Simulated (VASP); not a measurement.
# TaS2 in VASP: single point with HSE06

Aim: the single point of TaS2 with HSE06.

All numbers are computed with VASP 6.6.1; they aren't measurements. Logs are shortened: lines on timing, memory, paths and dates and some standing lists are left out, and cuts for length are marked.

## Step 1: The cell of the first run

The cell holds a slab with vacuum, 3 atoms: a = 3.345 Å, b = 3.345 Å, c = 21.320 Å, α = 90.00°, β = 90.00°, γ = 120.00°.

## Step 2: Single point, HSE06

POSCAR

```
TaS2
1.0
    3.3449295394      0.0000000000      0.0000000000
   -1.6724647697      2.8967939550      0.0000000000
    0.0000000000      0.0000000000     21.3200000000
S Ta
2 1
Direct
    0.6666666667      0.3333333333      0.3527462052
    0.6666666667      0.3333333333      0.4987585778
    0.3333333333      0.6666666667      0.4257316942
```

INCAR.step1

```
SYSTEM = TaS2
  PREC = Accurate
  ENCUT = 400
  EDIFF = 1E-5
  ISMEAR = 0
  SIGMA = 0.04
  LREAL = .FALSE.
  LASPH = .TRUE.
  NELM = 120
  ALGO = Normal
  ISIF = 2
  LWAVE = .TRUE.
  LCHARG = .FALSE.
  LDIPOL = .TRUE.
  IDIPOL = 3
  DIPOL = 0.5 0.5 0.426
  NBANDS = 18
  GGA = PE
  GGA_COMPAT = .FALSE.
  NELMDL = -8
```

INCAR.step2

```
SYSTEM = TaS2
  PREC = Accurate
  ENCUT = 400
  EDIFF = 1E-6
  ISMEAR = 0
  SIGMA = 0.04
  LREAL = .FALSE.
  LASPH = .TRUE.
  NELM = 120
  ALGO = Normal
  ISIF = 2
  LWAVE = .FALSE.
  LCHARG = .FALSE.
  LDIPOL = .TRUE.
  IDIPOL = 3
  DIPOL = 0.5 0.5 0.426
  GGA = PE
  LHFCALC = .TRUE.
  HFSCREEN = 0.2079
  PRECFOCK = Normal
  NBANDS = 18
  ISTART = 1
  GGA_COMPAT = .FALSE.
```

KPOINTS

```
regular mesh
0
G
  6 6 1
  0 0 0
```

Potentials or basis: VASP PAW PBE potentials, release 64 (S, Ta_pv).

Launch:

```console
> cat potpaw_PBE.64/S/POTCAR potpaw_PBE.64/Ta_pv/POTCAR > POTCAR
> cp INCAR.step1 INCAR
> mpirun -np 1 vasp_std > vasp.out
> cp INCAR.step2 INCAR
> mpirun -np 1 vasp_std > vasp.out
```

OUTCAR:

```text
SYSTEM = TaS2
   PREC = Accurate
   ENCUT = 400
   EDIFF = 1E-6
   ISMEAR = 0
   LREAL = .FALSE.
   LASPH = .TRUE.
   NELM = 120
   ISIF = 2
   GGA = PE
   LHFCALC = .TRUE.
   HFSCREEN = 0.2079
   PRECFOCK = Normal
   ISTART = 1

 ion  position               nearest neighbor table
   1  0.667  0.333  0.353-   3 2.48   3 2.48   3 2.48
   2  0.667  0.333  0.499-   3 2.48   3 2.48   3 2.48
   3  0.333  0.667  0.426-   1 2.48   1 2.48   1 2.48   2 2.48   2 2.48   2 2.48

  LATTYP: Found a hexagonal cell.
 ALAT       =     3.3449295394
 C/A-ratio  =     6.3738263389

  Lattice vectors:

 A1 = (   3.3449295394,   0.0000000000,   0.0000000000)
 A2 = (  -1.6724647697,   2.8967939550,   0.0000000000)
 A3 = (   0.0000000000,   0.0000000000,  21.3200000000)

Analysis of symmetry for initial positions (statically):
=====================================================================
 Subroutine PRICEL returns:
 Original cell was already a primitive cell.

 Routine SETGRP: Setting up the symmetry group for a
 hexagonal supercell.

 Subroutine GETGRP returns: Found  6 space group operations
 (whereof  6 operations were pure point group operations)
 out of a pool of 24 trial point group operations.

The static configuration has the point symmetry C_3v.

Analysis of symmetry for dynamics (positions and initial velocities):
=====================================================================
 Subroutine PRICEL returns:
 Original cell was already a primitive cell.

 Routine SETGRP: Setting up the symmetry group for a
 hexagonal supercell.

 Subroutine GETGRP returns: Found  6 space group operations
 (whereof  6 operations were pure point group operations)
 out of a pool of 24 trial point group operations.

The dynamic configuration has the point symmetry C_3v.

 Subroutine INISYM returns: Found  6 space group operations
 (whereof  6 operations are pure point group operations),
 and found     1 'primitive' translations

----------------------------------------------------------------------------------------

                                     Primitive cell

  volume of cell :     206.5817

  direct lattice vectors                    reciprocal lattice vectors
     3.344929539  0.000000000  0.000000000     0.298959960  0.172604613  0.000000000
    -1.672464770  2.896793955  0.000000000     0.000000000  0.345209226  0.000000000
     0.000000000  0.000000000 21.320000000     0.000000000  0.000000000  0.046904315

  length of vectors
[... 81 lines left out ...]
   ISMEAR =     0;   SIGMA  =   0.04  broadening in eV -4-tet -1-fermi 0-gaus
   EFERMI_NEDOS =   21; number of points for ismear=-14 and -15
   IALGO  =     38    algorithm
   IMIX   =      1    mixing-type and parameters
     AMIX     =   0.40;   BMIX     =  1.00
     AMIX_MAG =   1.60;   BMIX_MAG =  1.00
  volume/ion in A,a.u.               =      68.86       464.69
  Fermi-wavevector in a.u.,A,eV,Ry     =   0.787566  1.488284  8.439148  0.620260
  Thomas-Fermi vector in A             =   1.892332
   LORBIT       =      0    0 simple, 1 ext, 2 COOP (PROOUT), +10 PAW based schemes
   GGA     = PE    functional components
   LHFCALC =     T    Hartree Fock is set to
   PRECFOCK=normal    Normal, Fast or Accurate (Low or Medium for compatibility)
   ENCUT4O =  -1.0   cutoff for four orbital integrals eV
   NKREDX  =     1    reduce k-point grid by
   NKREDY  =     1    reduce k-point grid by
   NKREDZ  =     1    reduce k-point grid by
   AEXX    =    0.2500 exact exchange contribution
   HFSCREEN=    0.2079 screening length (either q_TF or 0.3 A-1)
   HFSCREENC=   0.2079 screening length for correlation (either q_TF or 0.3 A-1)
   ENCUTFOCK=  -1.0 apply spherical cutoff to Coloumb kernel
   IVDW    =     0    specifies the selected vdW correction
   LEPSILON=     F    determine dielectric tensor
   LRPA    =     F    only Hartree local field effects (RPA)
 non-spin polarized calculation
 Gauss-broadening in eV      SIGMA  =   0.04
  energy-cutoff  :      400.00
  volume of cell :      206.58
 maximum number of plane-waves:      3813
 NGX is ok and might be reduce to    24
  NGX = 18; NGY = 18; NGZ =108

 number of electron      22.9999998 magnetization

 dipolmoment           0.000000      0.000000      0.000104 electrons x Angstroem

 Free energy of the ion-electron system (eV)
  ---------------------------------------------------
  ext. energy  EPLUGINS =         0.00000000
  ---------------------------------------------------
  free energy    TOTEN  =       -27.33754059 eV

  energy without entropy =      -27.33117515  energy(sigma->0) =      -27.33435787

 E-fermi :  -3.0703     XC(G=0):  -2.8205

 val. band max:       -3.1340072486   @ k =   0.1667   0.1667   0.0000
 cond. band min:      -3.0517455282   @ k =   0.3333   0.1667   0.0000
 fundamental gap:      0.0822617203
 Fermi energy:        -3.0702864074

 k-point     1 :       0.0000    0.0000    0.0000
  band No.  band energies     occupation
      1     -40.3003      2.00000
      2     -40.1788      2.00000
      3     -40.1788      2.00000
      4     -18.9610      2.00000
      5     -17.2355      2.00000
      6      -9.6019      2.00000
[... 124 lines left out ...]
      5     -16.5958      2.00000
      6      -8.9221      2.00000
[... 10 lines left out ...]
     17       4.6859      0.00000
     18       4.7102      0.00000

------------------------ aborting loop because EDIFF is reached ----------------------------------------

 vacuum level on the upper side and lower side of the slab       (xc-potential included)         0.002        -0.000

  FORCE on cell =-STRESS in cart. coord.  units (eV):
  Direction    XX          YY          ZZ          XY          YZ          ZX
  --------------------------------------------------------------------------------------
  -------------------------------------------------------------------------------------
  Total       -1.2987595     -1.2987595     -0.7955055     -0.0000000      0.0000000      0.0000000
  in kB      -10.0727382    -10.0727382     -6.1696707     -0.0000000      0.0000000      0.0000000
  external PRESSURE =      -8.7717157 kB  Pullay stress =       0.0000000 kB

 VOLUME and BASIS-vectors are now :
 -----------------------------------------------------------------------------
  energy-cutoff  :      400.00
  volume of cell :      206.58
      direct lattice vectors                 reciprocal lattice vectors
     3.344929539  0.000000000  0.000000000     0.298959960  0.172604613  0.000000000
    -1.672464770  2.896793955  0.000000000     0.000000000  0.345209226  0.000000000
     0.000000000  0.000000000 21.320000000     0.000000000  0.000000000  0.046904315

 POSITION                                       TOTAL-FORCE (eV/Angst)
 -----------------------------------------------------------------------------------
      1.67246      0.96560      7.52055        -0.000000      0.000000      0.237140
      1.67246      0.96560     10.63353         0.000000      0.000000     -0.247948
     -0.00000      1.93120      9.07660        -0.000000      0.000000      0.010808
 -----------------------------------------------------------------------------------
    total drift:                               -0.000000      0.000000      0.000597

  FREE ENERGIE OF THE ION-ELECTRON SYSTEM (eV)
  ---------------------------------------------------
  free  energy   TOTEN  =       -27.3375405858 eV

  energy  without entropy=      -27.3311751456  energy(sigma->0) =      -27.33435787

 vacuum level on the upper side and lower side of the slab         2.993         2.991
```

OSZICAR.step1:

```text
N       E                     dE             d eps       ncg     rms          rms(c)
DAV:   1     0.117232751676E+03    0.11723E+03   -0.93619E+03   308   0.779E+02
DAV:   2    -0.124256495804E+02   -0.12966E+03   -0.12715E+03   334   0.186E+02
DAV:   3    -0.246370916861E+02   -0.12211E+02   -0.12157E+02   366   0.565E+01
[... 14 lines left out ...]
DAV:  18    -0.231995414473E+02   -0.94100E-04   -0.22131E-05   288   0.195E-02    0.111E-02
DAV:  19    -0.231996069142E+02   -0.65467E-04   -0.21380E-06   254   0.679E-03    0.373E-03
DAV:  20    -0.231996522235E+02   -0.45309E-04   -0.10120E-06   238   0.382E-03    0.283E-03
DAV:  21    -0.231996683289E+02   -0.16105E-04   -0.48311E-07   216   0.285E-03    0.188E-03
DAV:  22    -0.231996742635E+02   -0.59346E-05   -0.18914E-07   186   0.178E-03
   1 F= -.23199674E+02 E0= -.23196385E+02  d E =-.657757E-02
```

Run time: 31 min. Hardware: 1 thread of Oxide Virtual Turin-like, shared host; peak memory 0.34 GiB.

What came out:

```yaml
Free_energy: -27.3375 eV
Largest_force: 0.248 eV/Å
Band_gap_on_the_k_mesh: zero (an odd number of electrons rules out a gap without spin polarisation)
```

Forces in eV/Å, atoms in the order of the input:
```
S    0.000  0.000  0.237
S    0.000  0.000 -0.248
Ta   0.000  0.000  0.011
```

Caveat: the k points lie up to 0.36 Å⁻¹ apart, too coarse for converged energies and pressures of a metal; the PAW data sets were made with another functional, which shifts forces and pressure a little; spin-orbit coupling is left out, which moves the levels of the heavy elements; an odd number of electrons without spin polarisation forces a metal; a magnetic or distorted state may lie lower.

The gap in the log of VASP goes by the Fermi energy; the results here count the filled bands.